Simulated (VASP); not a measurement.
Here is a VASP 6.6.1 calculation.

The input INCAR:

```
SYSTEM = SiRu
PREC = Accurate
ENCUT = 500
EDIFF = 1E-6
ISMEAR = 0
SIGMA = 0.05
LREAL = .False.
LASPH = .True.
NELM = 120
ALGO = Normal
ISIF = 2
LWAVE = .False.
LCHARG = .False.
GGA = CA
NBANDS = 16
GGA_COMPAT = .False.
```

The input KPOINTS:

```
Automatic mesh
0
Gamma
  12 12 12
  0 0 0
```

File POSCAR:

```
SiRu
1.0
    2.9161240700      0.0000000000      0.0000000000
    0.0000000000      2.9161240700      0.0000000000
    0.0000000000      0.0000000000      2.9161240700
Si Ru
1 1
Direct
    0.5000000000      0.5000000000      0.5000000000
    0.0000000000      0.0000000000      0.0000000000
```

Potentials or basis: VASP PAW LDA potentials, release 64 (Si, Ru_pv).

The run is started by

```console
$ cat potpaw_LDA.64/Si/POTCAR potpaw_LDA.64/Ru_pv/POTCAR > POTCAR
$ mpirun -np 1 vasp_std > vasp.out
```

Q: Predict the pressure.

A: -5.7 GPa.

Q: Estimate the band gap on the k mesh.

A: Zero (bands 9 and 10 overlap by 0.87 eV).

Caveat: the cell stands under tension.

The LDA single point behind this (2 atoms in its input) took 10 s (wall time) on one MPI rank of AMD EPYC 9R45 (Zen 5). The host was shared with other jobs.
